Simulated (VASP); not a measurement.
# Mo (Im-3m) in VASP: single point with r2SCAN+rVV10

Aim: the single point of Mo with r2SCAN+rVV10.

Program: VASP 6.6.1. These are calculated values, not measurements. Logs are shortened: lines on timing, memory, paths and dates and some standing lists are left out, and cuts for length are marked.

### 1 The cell of the first run

It takes space group Im-3m (No. 229, cubic). The conventional cell has a = 3.143 Å, b = 3.143 Å, c = 3.143 Å, α = 90.00°, β = 90.00°, γ = 90.00°. Mo (site symmetry m-3m) has 14 Mo at 2.72 to 3.14 Å within 3.6 Å.

### 2 Single point, r2SCAN+rVV10

File POSCAR:

```
Mo
1.0
   -1.5717351868      1.5717351868      1.5717351868
    1.5717351868     -1.5717351868      1.5717351868
    1.5717351868      1.5717351868     -1.5717351868
Mo
1
Direct
    0.0000000000      0.0000000000      0.0000000000
```

File INCAR.step1:

```
  ALGO = Normal
  EDIFF = 1E-5
  ENCUT = 550
  GGA = PE
  GGA_COMPAT = False
  ISMEAR = 0
  LASPH = True
  LCHARG = False
  LREAL = False
  LWAVE = True
  NBANDS = 13
  NELM = 120
  PREC = Accurate
  SIGMA = 0.1
```

File INCAR.step2:

```
  ALGO = Normal
  BPARAM = 11.95
  CPARAM = 0.0093
  EDIFF = 1E-6
  ENCUT = 550
  GGA_COMPAT = False
  ISIF = 2
  ISMEAR = 0
  ISTART = 1
  IVDW_NL = 2
  LASPH = True
  LCHARG = True
  LELF = True
  LMIXTAU = True
  LREAL = False
  LUSE_VDW = True
  LVHAR = True
  LWAVE = False
  METAGGA = R2SCAN
  NBANDS = 13
  NELM = 120
  PREC = Accurate
  SIGMA = 0.1
```

File KPOINTS:

```
k-points
0
Gamma
  18 18 18
```

Potentials or basis: VASP PAW PBE potentials, release 64 (Mo_sv).

Command:

```
cat potpaw_PBE.64/Mo_sv/POTCAR > POTCAR
cp INCAR.step1 INCAR
mpirun -np 1 vasp_std > vasp.out
cp INCAR.step2 INCAR
mpirun -np 1 vasp_std > vasp.out
```

OUTCAR:

```text
BPARAM = 11.95
   EDIFF = 1E-6
   ENCUT = 550
   ISIF = 2
   ISMEAR = 0
   ISTART = 1
   IVDW_NL = 2
   LASPH = True
   LREAL = False
   METAGGA = R2SCAN
   NELM = 120
   PREC = Accurate

 ion  position               nearest neighbor table
   1  0.000  0.000  0.000-

  LATTYP: Found a body centered cubic cell.
 ALAT       =     3.1434703736

  Lattice vectors:

 A1 = (  -1.5717351868,   1.5717351868,   1.5717351868)
 A2 = (   1.5717351868,  -1.5717351868,   1.5717351868)
 A3 = (   1.5717351868,   1.5717351868,  -1.5717351868)

Analysis of symmetry for initial positions (statically):
=====================================================================
 Subroutine PRICEL returns:
 Original cell was already a primitive cell.

 Routine SETGRP: Setting up the symmetry group for a
 body centered cubic supercell.

 Subroutine GETGRP returns: Found 48 space group operations
 (whereof 48 operations were pure point group operations)
 out of a pool of 48 trial point group operations.

The static configuration has the point symmetry O_h .

Analysis of symmetry for dynamics (positions and initial velocities):
=====================================================================
 Subroutine PRICEL returns:
 Original cell was already a primitive cell.

 Routine SETGRP: Setting up the symmetry group for a
 body centered cubic supercell.

 Subroutine GETGRP returns: Found 48 space group operations
 (whereof 48 operations were pure point group operations)
 out of a pool of 48 trial point group operations.

The dynamic configuration has the point symmetry O_h .

 Subroutine INISYM returns: Found 48 space group operations
 (whereof 48 operations are pure point group operations),
 and found     1 'primitive' translations

----------------------------------------------------------------------------------------

                                     Primitive cell

  volume of cell :      15.5310

  direct lattice vectors                    reciprocal lattice vectors
    -1.571735187  1.571735187  1.571735187     0.000000000  0.318119747  0.318119747
     1.571735187 -1.571735187  1.571735187     0.318119747  0.000000000  0.318119747
     1.571735187  1.571735187 -1.571735187     0.318119747  0.318119747  0.000000000

  length of vectors
     2.722325200  2.722325200  2.722325200     0.449889261  0.449889261  0.449889261

  position of ions in fractional coordinates (direct lattice)
     0.000000000  0.000000000  0.000000000

  ion indices of the primitive-cell ions
   primitive index   ion index
                 1           1

----------------------------------------------------------------------------------------

 KPOINTS: k-points

Automatic generation of k-mesh.
 Grid dimensions read from file:
 generate k-points for:   18   18   18

 Generating k-lattice:

  Cartesian coordinates                     Fractional coordinates (reciprocal lattice)
     0.000000000  0.017673319  0.017673319     0.055555556  0.000000000  0.000000000
     0.017673319  0.000000000  0.017673319     0.000000000  0.055555556  0.000000000
     0.017673319  0.017673319  0.000000000     0.000000000  0.000000000  0.055555556

  Length of vectors
     0.024993848  0.024993848  0.024993848

  Shift w.r.t. Gamma in fractional coordinates (k-lattice)
     0.000000000  0.000000000  0.000000000

 Subroutine IBZKPT returns following result:
 ===========================================

 Found    195 irreducible k-points:

 Following reciprocal coordinates:
            Coordinates               Weight
  0.000000  0.000000  0.000000      1.000000
  0.055556  0.000000  0.000000     12.000000
  0.111111  0.000000  0.000000     12.000000
  0.166667  0.000000  0.000000     12.000000
  0.222222  0.000000  0.000000     12.000000
  0.277778  0.000000  0.000000     12.000000
[... 16 lines left out ...]
  0.333333  0.111111  0.000000     48.000000
  0.388889  0.111111  0.000000     48.000000
 [... further k-points ...]
   k-points           NKPTS =    195   k-points in BZ     NKDIM =    195   number of bands    NBANDS=     13
   number of dos      NEDOS =    301   number of ions     NIONS =      1
   total plane-waves  NPLWV =  13824
   dimension x,y,z NGX =    24 NGY =   24 NGZ =   24
   dimension x,y,z NGXF=    48 NGYF=   48 NGZF=   48
   ions per type =               1
   NGX,Y,Z   is equivalent  to a cutoff of  14.66, 14.66, 14.66 a.u.
   NGXF,Y,Z  is equivalent  to a cutoff of  29.31, 29.31, 29.31 a.u.
 SYSTEM =  unknown system
   PREC   = accura    normal or accurate (medium, high low for compatibility)
   ISTART =      1    job   : 0-new  1-cont  2-samecut
   ICHARG =      0    charge: 1-file 2-atom 10-const
   ISPIN  =      1    spin polarized calculation?
   LNONCOLLINEAR =      F non collinear calculations
   LSORBIT =      F    spin-orbit coupling
   LASPH  =      T    aspherical Exc in radial PAW
   ENCUT  =  550.0 eV  40.42 Ry    6.36 a.u.   5.21  5.21  5.21*2*pi/ulx,y,z
   NELM   =    120;   NELMIN=  2; NELMDL=  0     # of ELM steps
   EDIFF  = 0.1E-05   stopping-criterion for ELM
   LREAL  =      F    real-space projection
   EDIFFG = 0.1E-04   stopping-criterion for IOM
   NSW    =      0    number of steps for IOM
   IBRION =     -1    ionic relax: 0-MD 1-quasi-New 2-CG
   NFREE  =      0    steps in history (QN), initial steepest desc. (CG)
   ISIF   =      2    stress and relaxation
   ISYM   =      2    0-nonsym 1-usesym 2-fastsym
   POTIM  = 0.5000    time-step for ionic-motion
   TEBEG  =    0.0;   TEEND  =   0.0 temperature during run
   PSTRESS=    0.0 pullay stress
   NELECT =      14.0000    total number of electrons
   NUPDOWN=      -1.0000    fix difference up-down
   EMIN   =  10.00;   EMAX   =-10.00  energy-range for DOS
   EFERMI =   0.00;   METHOD = LEGACY
   ISMEAR =     0;   SIGMA  =   0.10  broadening in eV -4-tet -1-fermi 0-gaus
   EFERMI_NEDOS =   21; number of points for ismear=-14 and -15
   IALGO  =     38    algorithm
   IMIX   =      4    mixing-type and parameters
     AMIX     =   0.40;   BMIX     =  1.00
     AMIX_MAG =   1.60;   BMIX_MAG =  1.00
  volume/ion in A,a.u.               =      15.53       104.81
  Fermi-wavevector in a.u.,A,eV,Ry     =   1.581435  2.988480 34.027328  2.500938
  Thomas-Fermi vector in A             =   2.681511
   LORBIT       =      0    0 simple, 1 ext, 2 COOP (PROOUT), +10 PAW based schemes
   METAGGA = R2SCAN    functional components
   LHFCALC =     F    Hartree Fock is set to
   AEXX    =    0.0000 exact exchange contribution
   IVDW_NL    =     2    kernel type
   BPARAM     =11.9500
   IVDW    =     0    specifies the selected vdW correction
   LEPSILON=     F    determine dielectric tensor
   LRPA    =     F    only Hartree local field effects (RPA)
 non-spin polarized calculation
 Gauss-broadening in eV      SIGMA  =   0.10
  energy-cutoff  :      550.00
  volume of cell :       15.53
 maximum number of plane-waves:       470
 NGX is ok and might be reduce to    24

 number of electron      14.0000002 magnetization

 Free energy of the ion-electron system (eV)
  ---------------------------------------------------
  ext. energy  EPLUGINS =         0.00000000
  ---------------------------------------------------
  free energy    TOTEN  =       -25.85346428 eV

  energy without entropy =      -25.85067676  energy(sigma->0) =      -25.85207052

 E-fermi :  12.6586     XC(G=0): -14.6994

 val. band max:       12.6527439956   @ k =  -0.3889   0.4444   0.2778
 cond. band min:      12.6837917588   @ k =  -0.1667   0.1667   0.1111
 fundamental gap:      0.0310477632
 Fermi energy:        12.6585530912

 k-point     1 :       0.0000    0.0000    0.0000
  band No.  band energies     occupation
      1     -50.5669      2.00000
      2     -23.0222      2.00000
      3     -23.0222      2.00000
      4     -23.0222      2.00000
      5       4.9447      2.00000
      6      11.2125      2.00000
      7      11.2125      2.00000
      8      11.2125      2.00000
      9      14.5715      0.00000
     10      14.5715      0.00000
     11      28.1350      0.00000
     12      28.1350      0.00000
     13      28.1350      0.00000

 k-point     2 :       0.0556    0.0000    0.0000
  band No.  band energies     occupation
      1     -50.5580      2.00000
      2     -23.0721      2.00000
      3     -23.0374      2.00000
      4     -23.0225      2.00000
      5       5.0902      2.00000
      6      11.1290      2.00000
      7      11.1981      2.00000
      8      11.3480      2.00000
      9      14.4448      0.00000
     10      14.5723      0.00000
     11      28.2449      0.00000
     12      28.3797      0.00000
     13      28.4225      0.00000

 k-point     3 :       0.1111    0.0000    0.0000
  band No.  band energies     occupation
      1     -50.5324      2.00000
      2     -23.2144      2.00000
      3     -23.0810      2.00000
      4     -23.0236      2.00000
      5       5.5052      2.00000
      6      10.8972      2.00000
      7      11.1371      2.00000
      8      11.7485      2.00000
      9      14.1644      0.00000
     10      14.5806      0.00000
     11      28.5076      0.00000
     12      29.0923      0.00000
     13      29.1342      0.00000

 k-point     4 :       0.1667    0.0000    0.0000
  band No.  band energies     occupation
      1     -50.4930      2.00000
      2     -23.4286      2.00000
      3     -23.1473      2.00000
      4     -23.0253      2.00000
      5       6.1173      2.00000
      6      10.5640      2.00000
      7      11.0129      2.00000
      8      12.3967      1.99979
      9      13.9391      0.00000
     10      14.6111      0.00000
     11      28.6952      0.00000
     12      29.8359      0.00000
     13      30.2173      0.00000

 k-point     5 :       0.2222    0.0000    0.0000
  band No.  band energies     occupation
      1     -50.4443      2.00000
      2     -23.6853      2.00000
      3     -23.2276      2.00000
      4     -23.0274      2.00000
      5       6.7723      2.00000
      6      10.1859      2.00000
      7      10.9269      2.00000
      8      13.2616      0.00000
      9      13.9067      0.00000
     10      14.6787      0.00000
     11      28.4609      0.00000
     12      29.9124      0.00000
     13      31.6812      0.00000
[... 257 lines left out ...]
 k-point    22 :       0.2778    0.1111    0.0000
  band No.  band energies     occupation
      1     -50.3292      2.00000
      2     -24.1935      2.00000
      3     -23.4237      2.00000
      4     -23.0960      2.00000
      5       7.7059      2.00000
      6       9.5536      2.00000
      7      11.1670      2.00000
      8      13.9841      0.00000
      9      15.2055      0.00000
     10      16.2271      0.00000
     11      27.0106      0.00000
     12      27.9802      0.00000
     13      32.8886      0.00000

 k-point    23 :       0.3333    0.1111    0.0000
  band No.  band energies     occupation
      1     -50.2909      2.00000
      2     -24.3592      2.00000
      3     -23.5015      2.00000
      4     -23.0996      2.00000
      5       7.5797      2.00000
      6       9.3310      2.00000
      7      11.9554      2.00000
      8      14.2651      0.00000
      9      15.3751      0.00000
     10      17.3910      0.00000
     11      26.0002      0.00000
     12      26.7810      0.00000
     13      31.5773      0.00000

 k-point    24 :       0.3889    0.1111    0.0000
  band No.  band energies     occupation
      1     -50.2658      2.00000
      2     -24.4658      2.00000
      3     -23.5522      2.00000
      4     -23.1018      2.00000
      5       7.4376      2.00000
      6       9.1944      2.00000
      7      12.6222      1.39329
      8      14.4050      0.00000
      9      15.6122      0.00000
     10      18.3033      0.00000
     11      25.0554      0.00000
     12      26.0426      0.00000
     13      30.6134      0.00000

 [... further k-points ...]

------------------------ aborting loop because EDIFF is reached ----------------------------------------

  FORCE on cell =-STRESS in cart. coord.  units (eV):
  Direction    XX          YY          ZZ          XY          YZ          ZX
  --------------------------------------------------------------------------------------
  -------------------------------------------------------------------------------------
  Total        0.1330824      0.1330824      0.1330824     -0.0000000      0.0000000     -0.0000000
  in kB       13.7288112     13.7288112     13.7288112     -0.0000000      0.0000000     -0.0000000
  external PRESSURE =      13.7288112 kB  Pullay stress =       0.0000000 kB

 VOLUME and BASIS-vectors are now :
 -----------------------------------------------------------------------------
  energy-cutoff  :      550.00
  volume of cell :       15.53
      direct lattice vectors                 reciprocal lattice vectors
    -1.571735187  1.571735187  1.571735187     0.000000000  0.318119747  0.318119747
     1.571735187 -1.571735187  1.571735187     0.318119747  0.000000000  0.318119747
     1.571735187  1.571735187 -1.571735187     0.318119747  0.318119747  0.000000000

 POSITION                                       TOTAL-FORCE (eV/Angst)
 -----------------------------------------------------------------------------------
      0.00000      0.00000      0.00000        -0.000000     -0.000000     -0.000000
 -----------------------------------------------------------------------------------
    total drift:                                0.000000      0.000000      0.000000

  FREE ENERGIE OF THE ION-ELECTRON SYSTEM (eV)
  ---------------------------------------------------
  free  energy   TOTEN  =       -25.8534642822 eV

  energy  without entropy=      -25.8506767579  energy(sigma->0) =      -25.85207052
```

Wall time 80 s (1 thread of Intel Xeon 8481C, shared host); peak memory 0.24 GiB.

What came out:

- Free energy: -25.8535 eV
- Pressure: 1.4 GPa
- Band gap on the k mesh: zero (bands 7 and 8 overlap by 5.62 eV)

Caveat: the PAW data sets were made with another functional, which shifts forces and pressure a little.

The gap in the log of VASP goes by the Fermi energy; the results here count the filled bands.